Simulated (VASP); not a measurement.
Input of a VASP 6.6.1 run:

INCAR

```
SYSTEM = ZrC
ALGO = Normal
EDIFF = 1E-6
ENCUT = 600
GGA = PE
GGA_COMPAT = .False.
ISIF = 2
ISMEAR = 0
LASPH = .True.
LCHARG = .True.
LELF = .True.
LREAL = .False.
LVHAR = .True.
LWAVE = .False.
NBANDS = 33
NELM = 120
PREC = Accurate
SIGMA = 0.2
```

The input KPOINTS:

```
k-points
0
Gamma
  4 4 4
  0 0 0
```

POSCAR

```
ZrC
1.0
    5.2359071468      0.0000000000      0.0000000000
   -2.6179535734      4.5344286010      0.0000000000
    0.0000000000      0.0000000000      3.4502485126
Zr C
3 3
Direct
    0.0000000000      0.0000000000      0.0000000000
    0.6666666667      0.3333333333      0.5000000000
    0.3333333333      0.6666666667      0.5000000000
    0.0000000000      0.5000000000      0.0000000000
    0.5000000000      0.0000000000      0.0000000000
    0.5000000000      0.5000000000      0.0000000000
```

Potentials or basis: VASP PAW PBE potentials, release 64 (Zr_sv, C).

Run with:

```sh
$ cat potpaw_PBE.64/Zr_sv/POTCAR potpaw_PBE.64/C/POTCAR > POTCAR
$ mpirun -np 1 vasp_std > vasp.out
```

(1) Predict the band gap on the k mesh.

(2) What does it give for the pressure?

Answers

(1) zero (bands 24 and 25 overlap by 1.89 eV).

(2) 0.3 GPa.

Caveat: the k points lie up to 0.46 Å⁻¹ apart, too coarse for converged energies and pressures of a metal.

Cost: the PBE single point behind this (6 atoms in its input) took 34 s of wall time on one MPI rank of Intel Xeon 8481C. The host was shared with other jobs, which can slow a run.
